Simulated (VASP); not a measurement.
# AlSi12N16 (a cell with a defect) in VASP: a series of runs

AlSi12N16 (a cell with a defect) is run at these levels: PBE; tasks: single point.

Program: VASP 6.6.1. These are calculated values, not measurements. Logs are shortened: lines on timing, memory, paths and dates and some standing lists are left out, and cuts for length are marked.

## (1) The cell of the first run

The cell holds a defect, 29 atoms: a = 7.663 Å, b = 7.663 Å, c = 5.852 Å, α = 90.00°, β = 90.00°, γ = 120.00°.

## (2) Single point, PBE

Input file INCAR:

```
ALGO = Normal
EDIFF = 1E-6
ENCUT = 520
GGA = PE
GGA_COMPAT = F
ISIF = 2
ISMEAR = -1
LASPH = T
LCHARG = F
LREAL = F
LWAVE = F
NBANDS = 86
NELECT = 130.0
NELM = 120
PREC = Accurate
SIGMA = 0.01
```

Input file KPOINTS:

```
k-points
0
Gamma
  1 1 1
```

Input file POSCAR:

```
AlSi12N16
1.0
    7.6633883341      0.0000000029      0.0000000000
   -3.8316941696      6.6366889750      0.0000000000
    0.0000000000      0.0000000000      5.8522780000
Si N Al
12 16 1
Direct
    0.2323219231      0.8243555968      0.3722855192
    0.4107697885      0.2347564061      0.1217883221
    0.8236837117      0.5886342607      0.1218092811
    0.1753457203      0.4079214513      0.3723368345
    0.5917595113      0.7673390987      0.3723038220
    0.7646170104      0.1760675854      0.1219214180
    0.2331957784      0.8246424747      0.8693035824
    0.4041306912      0.2287175546      0.6211699098
    0.8243482436      0.5955129854      0.6211931594
    0.1750779211      0.4085178523      0.8693067814
    0.5911653829      0.7664758881      0.8692222444
    0.7710657914      0.1753495292      0.6212694107
    0.3331467293      0.6665324484      0.3728756273
    0.6663237795      0.3332181672      0.1211557336
    0.9669640541      0.6714010763      0.3693029855
    0.3076077174      0.9682493371      0.1206644833
    0.6612123835      0.6929135169      0.1206354097
    0.3282914043      0.2955226326      0.3692889088
    0.0313614196      0.3387688023      0.1206728667
    0.7043697573      0.0327289401      0.3693443384
    0.3331613908      0.6665615816      0.8683836257
    0.6664852905      0.3331437797      0.6221558054
    0.9672477883      0.6730698662      0.8737364555
    0.2946497250      0.9659741423      0.6209105365
    0.6709813494      0.7048813355      0.6209119698
    0.3267330513      0.2942527304      0.8736786775
    0.0337443347      0.3287970056      0.6209277307
    0.7058394408      0.0324444602      0.8738305915
   -0.0011274970     -0.0004849212      0.1037540572
```

Potentials or basis: VASP PAW PBE potentials, release 64 (Si, N, Al).

On the command line:

```bash
cat potpaw_PBE.64/Si/POTCAR potpaw_PBE.64/N/POTCAR potpaw_PBE.64/Al/POTCAR > POTCAR
mpirun -np 1 vasp_gam > vasp.out
```

OUTCAR:

```text
EDIFF = 1E-6
   ENCUT = 520
   GGA = PE
   ISIF = 2
   ISMEAR = -1
   LASPH = T
   LREAL = F
   NELECT = 130.0
   NELM = 120
   PREC = Accurate

 ion  position               nearest neighbor table
   1  0.232  0.824  0.372-  13 1.73  24 1.73  16 1.76  15 1.77   7 2.91   7 2.94   4 3.00   5 3.00
                             8 3.06   9 3.08   3 3.09   2 3.10  29 3.14
   2  0.411  0.235  0.122-  14 1.71  18 1.73  26 1.74  16 1.78  29 2.74   8 2.92   8 2.93   6 2.96
                             3 2.96   4 3.09   1 3.10  10 3.10   7 3.10
   3  0.824  0.589  0.122-  14 1.71  15 1.73  23 1.74  17 1.78  29 2.74   9 2.92   9 2.93   6 2.96
                             2 2.96   1 3.09   5 3.10   7 3.10  11 3.11
   4  0.175  0.408  0.372-  13 1.73  27 1.73  19 1.76  18 1.77  10 2.91  10 2.94   5 3.00   1 3.00
                            12 3.06   8 3.08   2 3.09   6 3.10  29 3.14
   5  0.592  0.767  0.372-  13 1.73  25 1.73  17 1.76  20 1.77  11 2.91  11 2.94   4 3.00   1 3.00
                             9 3.06  12 3.08   6 3.09   3 3.10  29 3.13
   6  0.765  0.176  0.122-  14 1.71  20 1.73  28 1.74  19 1.78  29 2.74  12 2.92  12 2.93   3 2.96
                             2 2.96   5 3.09   4 3.10  11 3.10  10 3.11
   7  0.233  0.825  0.869-  21 1.73  24 1.73  16 1.75  23 1.77   1 2.91   1 2.94  11 2.99  10 2.99
                            29 3.05   8 3.06   9 3.08   3 3.10   2 3.10
   8  0.404  0.229  0.621-  24 1.75  18 1.75  22 1.75  26 1.76   2 2.92   2 2.93   9 3.04  12 3.04
                             7 3.06   1 3.06   4 3.08  10 3.08
   9  0.824  0.596  0.621-  25 1.75  15 1.75  22 1.75  23 1.76   3 2.92   3 2.93   8 3.04  12 3.04
[... 11 lines left out ...]
  17  0.661  0.693  0.121-  11 1.75   5 1.76   3 1.78  29 2.48
  18  0.328  0.296  0.369-   2 1.73   8 1.75   4 1.77
  19  0.031  0.339  0.121-  10 1.75   4 1.76   6 1.78  29 2.49
  20  0.704  0.033  0.369-   6 1.73  12 1.75   5 1.77
  21  0.333  0.667  0.868-  11 1.73  10 1.73   7 1.73
  22  0.666  0.333  0.622-   8 1.75  12 1.75   9 1.75
  23  0.967  0.673  0.874-   3 1.74   9 1.76   7 1.77
  24  0.295  0.966  0.621-   7 1.73   1 1.73   8 1.75
  25  0.671  0.705  0.621-  11 1.73   5 1.73   9 1.75
  26  0.327  0.294  0.874-   2 1.74   8 1.76  10 1.77
  27  0.034  0.329  0.621-  10 1.73   4 1.73  12 1.75
  28  0.706  0.032  0.874-   6 1.74  12 1.76  11 1.77
  29  0.999  1.000  0.104-  17 2.48  19 2.49  16 2.50   6 2.74   3 2.74   2 2.74  11 3.04  10 3.05
                             7 3.05   5 3.13   4 3.14   1 3.14

  LATTYP: Found a hexagonal cell.
 ALAT       =     7.6633883341
 C/A-ratio  =     0.7636671593

  Lattice vectors:

 A1 = (   7.6633883341,   0.0000000029,   0.0000000000)
 A2 = (  -3.8316941696,   6.6366889750,   0.0000000000)
 A3 = (   0.0000000000,   0.0000000000,   5.8522780000)

Analysis of symmetry for initial positions (statically):
=====================================================================
 Subroutine PRICEL returns:
 Original cell was already a primitive cell.

[... 163 lines left out ...]
   NUPDOWN=      -1.0000    fix difference up-down
   EMIN   =  10.00;   EMAX   =-10.00  energy-range for DOS
   EFERMI =   0.00;   METHOD = LEGACY
   ISMEAR =    -1;   SIGMA  =   0.01  broadening in eV -4-tet -1-fermi 0-gaus
   EFERMI_NEDOS =   21; number of points for ismear=-14 and -15
   IALGO  =     38    algorithm
   IMIX   =      4    mixing-type and parameters
     AMIX     =   0.40;   BMIX     =  1.00
     AMIX_MAG =   1.60;   BMIX_MAG =  1.00
  volume/ion in A,a.u.               =      10.26        69.26
  Fermi-wavevector in a.u.,A,eV,Ry     =   1.242101  2.347230 20.991267  1.542815
  Thomas-Fermi vector in A             =   2.376470
   LORBIT       =      0    0 simple, 1 ext, 2 COOP (PROOUT), +10 PAW based schemes
   GGA     = PE    functional components
   LHFCALC =     F    Hartree Fock is set to
   AEXX    =    0.0000 exact exchange contribution
   IVDW    =     0    specifies the selected vdW correction
   LEPSILON=     F    determine dielectric tensor
   LRPA    =     F    only Hartree local field effects (RPA)
 non-spin polarized calculation
  energy-cutoff  :      520.00
  volume of cell :      297.64
 maximum number of plane-waves:      3980
 NGX is ok and might be reduce to    60
   NGX = 29   NGY = 29   NGZ = 21

 number of electron     130.0000004 magnetization

 Free energy of the ion-electron system (eV)
  ---------------------------------------------------
  ext. energy  EPLUGINS =         0.00000000
  ---------------------------------------------------
  free energy    TOTEN  =      -234.09538580 eV

  energy without entropy =     -234.09538580  energy(sigma->0) =     -234.09538580

 E-fermi :   8.6325     XC(G=0): -10.9921

 val. band max:        8.3835931095   @ k =   0.0000   0.0000   0.0000
 cond. band min:      11.2015033992   @ k =   0.0000   0.0000   0.0000
 fundamental gap:      2.8179102896
 Fermi energy:         8.6324537805

 k-point     1 :       0.0000    0.0000    0.0000
  band No.  band energies     occupation
      1     -10.9165      2.00000
      2      -9.5124      2.00000
      3      -9.5113      2.00000
      4      -8.8415      2.00000
      5      -8.7033      2.00000
      6      -8.7029      2.00000
[... 69 lines left out ...]
     76      12.3790      0.00000
     77      13.5449      0.00000
 [bands above 77 left out]

------------------------ aborting loop because EDIFF is reached ----------------------------------------

  FORCE on cell =-STRESS in cart. coord.  units (eV):
  Direction    XX          YY          ZZ          XY          YZ          ZX
  --------------------------------------------------------------------------------------
  -------------------------------------------------------------------------------------
  Total      -10.3443300    -10.3068917     10.6375746     -0.0287784     -0.0025765     -0.0030214
  in kB      -55.6821126    -55.4805869     57.2606077     -0.1549104     -0.0138691     -0.0162637
  external PRESSURE =     -17.9673639 kB  Pullay stress =       0.0000000 kB

 VOLUME and BASIS-vectors are now :
 -----------------------------------------------------------------------------
  energy-cutoff  :      520.00
  volume of cell :      297.64
      direct lattice vectors                 reciprocal lattice vectors
     7.663388334  0.000000003  0.000000000     0.130490581  0.075338772  0.000000000
    -3.831694170  6.636688975  0.000000000    -0.000000000  0.150677545  0.000000000
     0.000000000  0.000000000  5.852278000     0.000000000  0.000000000  0.170873632

 POSITION                                       TOTAL-FORCE (eV/Angst)
 -----------------------------------------------------------------------------------
     -1.37831      5.47099      2.17872        -0.005355      0.010875     -0.006970
      2.24837      1.55801      0.71274        -0.017020     -0.019231     -0.004268
      4.05674      3.90658      0.71286         0.004423      0.008066     -0.001562
     -0.21929      2.70725      2.17902         0.002565     -0.012947     -0.006708
      1.59467      5.09259      2.17883         0.001569      0.002107      0.010604
      5.18492      1.16851      0.71352         0.010382      0.002610     -0.009245
[... 21 lines left out ...]
      5.28480      0.21532      5.11390        -0.014638      0.001879      0.001240
      3.82491      6.63347      0.60720         0.014190      0.012093      0.001670
 -----------------------------------------------------------------------------------
    total drift:                               -0.000056     -0.000003     -0.000394

  FREE ENERGIE OF THE ION-ELECTRON SYSTEM (eV)
  ---------------------------------------------------
  free  energy   TOTEN  =      -234.0953858007 eV

  energy  without entropy=     -234.0953858007  energy(sigma->0) =     -234.09538580
```

Run time: 51 s. Hardware: 1 thread of Intel Xeon Platinum 8259CL at 2.50GHz (Skylake/Cascade Lake), shared host; peak memory 0.39 GiB.

Results:

```
Free energy   : -234.0954 eV
Largest force : 0.026 eV/Å
```

Forces on the atoms (eV/Å):
```
Si  -0.005  0.011 -0.007
Si  -0.017 -0.019 -0.004
Si   0.004  0.008 -0.002
Si   0.003 -0.013 -0.007
Si   0.002  0.002  0.011
Si   0.010  0.003 -0.009
Si  -0.007  0.012  0.006
Si  -0.020 -0.001  0.005
Si   0.003  0.014  0.005
Si   0.003 -0.010 -0.001
Si   0.000 -0.003 -0.004
Si   0.010 -0.006  0.001
N    0.003  0.000  0.001
N    0.004  0.001  0.001
N   -0.004  0.003 -0.008
N   -0.009 -0.006  0.001
N    0.001  0.007  0.002
N   -0.003 -0.002  0.001
N    0.003 -0.003  0.004
N    0.004 -0.002 -0.002
N    0.002 -0.003 -0.002
N    0.005 -0.003  0.004
N    0.005 -0.013  0.004
N    0.008 -0.001  0.000
N   -0.004 -0.005 -0.005
N    0.005  0.013  0.001
N   -0.005  0.002  0.002
N   -0.015  0.002  0.001
Al   0.014  0.012  0.002
```

Levels at points of the mesh, in eV from the Fermi level:
```csv
k point,band 63,band 64,band 65,band 66,band 67,band 68
"(0.00, 0.00, 0.00)",-1.79,-1.54,-0.25,2.57,2.58,2.62
```

Caveat: the k points lie up to 1.07 Å⁻¹ apart; the cell carries a net charge on a neutralising background, which shifts energy and pressure; the cell is charged against a uniform background, so pressure and absolute levels hang on convention.

## (3) Single point, PBE

Input file INCAR:

```
SYSTEM = AlSi12N16
PREC = Accurate ; ENCUT = 520
EDIFF = 1E-6 ; ISMEAR = -1
SIGMA = 0.01 ; LREAL = .FALSE.
LASPH = .TRUE. ; NELM = 120
ALGO = Normal ; ISIF = 2
LWAVE = .FALSE. ; LCHARG = .TRUE.
GGA = PE ; LELF = .TRUE.
LVHAR = .TRUE. ; NBANDS = 86
NELECT = 130.0 ; GGA_COMPAT = .FALSE.
```

Input file KPOINTS:

```
regular mesh
0
G
  1 1 1
  0 0 0
```

Input file POSCAR:

```
AlSi12N16
1.0
    7.6633883300      0.0000000000      0.0000000000
   -3.8316941700      6.6366889800      0.0000000000
    0.0000000000      0.0000000000      5.8522780000
Si N Al
12 16 1
Direct
    0.2328841343      0.8245143234      0.3776621700
    0.4042446083      0.2287364585      0.1291280335
    0.8245726558      0.5956529224      0.1291267084
    0.1753810533      0.4082000272      0.3776601641
    0.5917026964      0.7670131522      0.3776618676
    0.7711569159      0.1753283437      0.1291267745
    0.2330266353      0.8245607345      0.8807506284
    0.4112288788      0.2349959605      0.6290264179
    0.8238399179      0.5887186354      0.6290333210
    0.1753373011      0.4082925477      0.8807507749
    0.5916044304      0.7668753070      0.8807463848
    0.7649145516      0.1760633782      0.6290374911
    0.3333237892      0.6665805440      0.3769353232
    0.6666576587      0.3332430263      0.1290177734
    0.9672681976      0.6722541540      0.3813330398
    0.2950311797      0.9660375209      0.1291855647
    0.6710865163      0.7048781563      0.1291820200
    0.3276149502      0.2948076653      0.3813252662
    0.0338508802      0.3288253507      0.1291830553
    0.7050873806      0.0326356031      0.3813302084
    0.3333179280      0.6665777059      0.8815434885
    0.6666768677      0.3332661859      0.6291316391
    0.9673333282      0.6724078165      0.8768344709
    0.3074196262      0.9683225547      0.6292245266
    0.6609115434      0.6924340201      0.6292224363
    0.3274876742      0.2947439829      0.8768350899
    0.0315867781      0.3388738971      0.6292268788
    0.7051387464      0.0325702535      0.8768404632
   -0.0000686196     -0.0000292731     -0.3684354479
```

Potentials or basis: VASP PAW PBE potentials, release 64 (Si, N, Al).

On the command line:

```bash
cat potpaw_PBE.64/Si/POTCAR potpaw_PBE.64/N/POTCAR potpaw_PBE.64/Al/POTCAR > POTCAR
mpirun -np 1 vasp_gam > vasp.out
```

Wall time 56 s (1 thread of Intel Xeon Platinum 8259CL at 2.50GHz (Skylake/Cascade Lake), shared host); peak memory 0.4 GiB.

Results (log left out):

```
Free energy   : -234.0957 eV
Largest force : 0.016 eV/Å
```

Forces on the atoms (eV/Å):
```
Si  -0.005  0.006  0.006
Si  -0.005 -0.002 -0.003
Si   0.001  0.006 -0.002
Si  -0.001 -0.005  0.003
Si   0.005  0.000  0.004
Si   0.003 -0.001 -0.001
Si  -0.007  0.004 -0.007
Si  -0.011 -0.010  0.005
Si   0.001  0.013  0.004
Si   0.002 -0.004 -0.004
Si   0.003  0.001 -0.005
Si   0.008 -0.005  0.003
N    0.000 -0.002  0.001
N    0.000 -0.001  0.000
N    0.003 -0.002  0.001
N    0.000  0.001  0.000
N    0.002 -0.001  0.000
N   -0.001  0.005  0.002
N    0.000  0.000  0.000
N   -0.003 -0.002  0.004
N    0.001 -0.001 -0.002
N    0.000 -0.001 -0.002
N    0.000 -0.003  0.000
N   -0.007 -0.005 -0.001
N    0.000  0.010 -0.001
N    0.001  0.002 -0.001
N    0.008 -0.004 -0.001
N   -0.001  0.001 -0.003
Al   0.005  0.000  0.000
```

Levels at points of the mesh, in eV from the Fermi level:
| k point | band 63 | band 64 | band 65 | band 66 | band 67 | band 68 |
| --- | --- | --- | --- | --- | --- | --- |
| (0.00, 0.00, 0.00) | -1.78 | -1.54 | -0.25 | 2.57 | 2.57 | 2.63 |

Caveat: the k points lie up to 1.07 Å⁻¹ apart; the cell carries a net charge on a neutralising background, which shifts energy and pressure; the cell is charged against a uniform background, so pressure and absolute levels hang on convention.

## (4) Single point, PBE

Input file INCAR:

```
SYSTEM = AlSi12N16
ALGO = Normal
EDIFF = 1E-6
ENCUT = 520
GGA = PE
GGA_COMPAT = .FALSE.
ISIF = 2
ISMEAR = -1
LASPH = .TRUE.
LCHARG = .FALSE.
LREAL = .FALSE.
LWAVE = .FALSE.
NBANDS = 86
NELECT = 130.0
NELM = 120
PREC = Accurate
SIGMA = 0.01
```

Input file KPOINTS:

```
k-points
0
G
  1 1 1
  0 0 0
```

Input file POSCAR:

```
AlSi12N16
1.0
    7.6633883300      0.0000000000      0.0000000000
   -3.8316941700      6.6366889800      0.0000000000
    0.0000000000      0.0000000000      5.8522780000
Si N Al
12 16 1
Direct
    0.2323220001      0.8243556413      0.3722854588
    0.4107698150      0.2347563679      0.1217883019
    0.8236837904      0.5886343343      0.1218093194
    0.1753457223      0.4079214814      0.3723368917
    0.5917594920      0.7673391077      0.3723037422
    0.7646170338      0.1760676150      0.1219214125
    0.2331958009      0.8246425313      0.8693035430
    0.4041307094      0.2287175133      0.6211699102
    0.8243481985      0.5955129149      0.6211931491
    0.1750779755      0.4085178631      0.8693067896
    0.5911654154      0.7664758760      0.8692222071
    0.7710657933      0.1753494858      0.6212693587
    0.3331467288      0.6665325154      0.3728756563
    0.6663237844      0.3332181162      0.1211557277
    0.9669639850      0.6714010576      0.3693030304
    0.3076077329      0.9682493815      0.1206644660
    0.6612124758      0.6929135920      0.1206354175
    0.3282913975      0.2955226629      0.3692888479
    0.0313613681      0.3387687756      0.1206728389
    0.7043698132      0.0327289708      0.3693443818
    0.3331613997      0.6665615962      0.8683835594
    0.6664853795      0.3331438322      0.6221558511
    0.9672478221      0.6730698114      0.8737365176
    0.2946497585      0.9659741506      0.6209105241
    0.6709813429      0.7048813066      0.6209118911
    0.3267330910      0.2942527525      0.8736787624
    0.0337442513      0.3287969357      0.6209277823
    0.7058393933      0.0324444916      0.8738306690
   -0.0011274273     -0.0004848803      0.1037541279
```

On the command line:

```bash
cat potpaw_PBE.64/Si/POTCAR potpaw_PBE.64/N/POTCAR potpaw_PBE.64/Al/POTCAR > POTCAR
mpirun -np 1 vasp_gam > vasp.out
```

It took 50 s on 1 thread of Intel Xeon Platinum 8259CL at 2.50GHz (Skylake/Cascade Lake), shared host; peak memory 0.39 GiB.

Results (log left out):

| Item | Value |
| --- | --- |
| Free energy | -234.0954 eV |
| Largest force | 0.026 eV/Å |

Forces in eV/Å, atoms in the order of the input:
```
Si  -0.005  0.011 -0.007
Si  -0.017 -0.019 -0.004
Si   0.004  0.008 -0.002
Si   0.003 -0.013 -0.007
Si   0.002  0.002  0.011
Si   0.010  0.003 -0.009
Si  -0.007  0.012  0.006
Si  -0.020 -0.001  0.005
Si   0.003  0.014  0.005
Si   0.003 -0.010 -0.001
Si   0.000 -0.003 -0.004
Si   0.010 -0.006  0.001
N    0.003  0.000  0.001
N    0.004  0.001  0.001
N   -0.004  0.003 -0.008
N   -0.009 -0.006  0.001
N    0.001  0.007  0.002
N   -0.003 -0.002  0.001
N    0.003 -0.003  0.004
N    0.004 -0.002 -0.002
N    0.002 -0.003 -0.002
N    0.005 -0.003  0.004
N    0.005 -0.013  0.004
N    0.008 -0.001  0.000
N   -0.004 -0.005 -0.005
N    0.005  0.013  0.001
N   -0.005  0.002  0.002
N   -0.015  0.002  0.001
Al   0.014  0.012  0.002
```

Levels at points of the mesh, in eV from the Fermi level:
| k point | band 61 | band 62 | band 63 | band 64 | band 65 | band 66 | band 67 | band 68 | band 69 | band 70 |
| --- | --- | --- | --- | --- | --- | --- | --- | --- | --- | --- |
| (0.00, 0.00, 0.00) | -2.71 | -1.97 | -1.79 | -1.54 | -0.25 | 2.57 | 2.58 | 2.62 | 3.08 | 3.09 |

Caveat: the k points lie up to 1.07 Å⁻¹ apart; the cell carries a net charge on a neutralising background, which shifts energy and pressure; the cell is charged against a uniform background, so pressure and absolute levels hang on convention.

(Part 1 of 2 ends here.)
